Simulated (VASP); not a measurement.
Here is a VASP 6.6.1 calculation.

The input POSCAR:

```
FeSi
1.0
    4.4033888657      0.0000000000      0.0000000000
    0.0000000000      4.4033888657      0.0000000000
    0.0000000000      0.0000000000      4.4033888657
Fe Si
4 4
Direct
    0.8631439297      0.6368560703      0.3631439297
    0.6368560703      0.3631439297      0.8631439297
    0.3631439297      0.8631439297      0.6368560703
    0.1368560703      0.1368560703      0.1368560703
    0.1590252790      0.3409747210      0.6590252790
    0.3409747210      0.6590252790      0.1590252790
    0.6590252790      0.1590252790      0.3409747210
    0.8409747210      0.8409747210      0.8409747210
```

Contents of INCAR.step1:

```
SYSTEM = FeSi
PREC = Accurate
ENCUT = 660
ISMEAR = 0
SIGMA = 0.01
LREAL = .False.
LASPH = .True.
NELM = 120
NBANDS = 34
GGA = PE
ALGO = Normal
EDIFF = 1E-5
LWAVE = .True.
LCHARG = .False.
GGA_COMPAT = .False.
```

Contents of INCAR.step2:

```
SYSTEM = FeSi
PREC = Accurate
ENCUT = 660
EDIFF = 1E-6
ISMEAR = 0
SIGMA = 0.01
LREAL = .False.
LASPH = .True.
NELM = 120
ALGO = Normal
ISIF = 2
LWAVE = .False.
LCHARG = .False.
METAGGA = R2SCAN
LMIXTAU = .True.
NBANDS = 34
ISTART = 1
GGA_COMPAT = .False.
```

File KPOINTS:

```
regular mesh
0
Gamma
  8 8 8
  0 0 0
```

Potentials or basis: VASP PAW PBE potentials, release 64 (Fe, Si).

Launch:

```console
$ cat potpaw_PBE.64/Fe/POTCAR potpaw_PBE.64/Si/POTCAR > POTCAR
$ cp INCAR.step1 INCAR
$ mpirun -np 1 vasp_std > vasp.out
$ cp INCAR.step2 INCAR
$ mpirun -np 1 vasp_std > vasp.out
```

What does it give for the largest force?

0.026 eV/Å.

Estimate the band gap on the k mesh.

0.33 eV (least direct gap 0.34 eV).

Forces in eV/Å, atoms in the order of the input:
```
Fe  -0.008  0.008 -0.008
Fe   0.008 -0.008 -0.008
Fe  -0.008 -0.008  0.008
Fe   0.008  0.008  0.008
Si  -0.015  0.015 -0.015
Si   0.015 -0.015 -0.015
Si  -0.015 -0.015  0.015
Si   0.015  0.015  0.015
```

Caveat: the PAW data sets were made with another functional, which shifts forces and pressure a little. A k mesh can miss the band edges.

Run time: the r2SCAN single point behind this (8 atoms in its input) took 8.7 min of wall time on one MPI rank of virtual AMD Turin. The host was shared, so the time is rough.
